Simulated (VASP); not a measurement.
A run of VASP 6.6.1 is set up as follows.

The input INCAR:

```
PREC = Accurate
ENCUT = 400
EDIFF = 1E-6
ISMEAR = -1
SIGMA = 0.02
LREAL = F
LASPH = T
NELM = 120
ALGO = Normal
ISIF = 2
LWAVE = F
LCHARG = F
LDIPOL = T
IDIPOL = 3
DIPOL = 0.5 0.5 0.500
GGA = PE
NBANDS = 11
GGA_COMPAT = F
NELMDL = -8
```

File KPOINTS:

```
regular mesh
0
Gamma
  14 14 1
```

Contents of POSCAR:

```
Pt
1.0
    2.3957397827      0.0000000000      0.0000000000
    0.0000000000      2.3957397827      0.0000000000
    0.0000000000      0.0000000000     16.0000000000
Pt
1
Direct
    0.0000000000      0.0000000000      0.5000000000
```

Potentials or basis: VASP PAW PBE potentials, release 64 (Pt).

The run is started by

```console
$ cat potpaw_PBE.64/Pt/POTCAR > POTCAR
$ mpirun -np 1 vasp_std > vasp.out
```

Question: Estimate the band gap on the k mesh.

Answer: Zero (bands 5 and 6 overlap by 4.91 eV).

Caveat: the cell differs from its parent crystal (plane stretched by 0.95); spin-orbit coupling is left out, which moves the levels of the heavy elements.

Cost: the PBE single point behind this took 16 s on one MPI rank of Intel Xeon (Emerald Rapids). The host was shared with other jobs, which can slow a run.
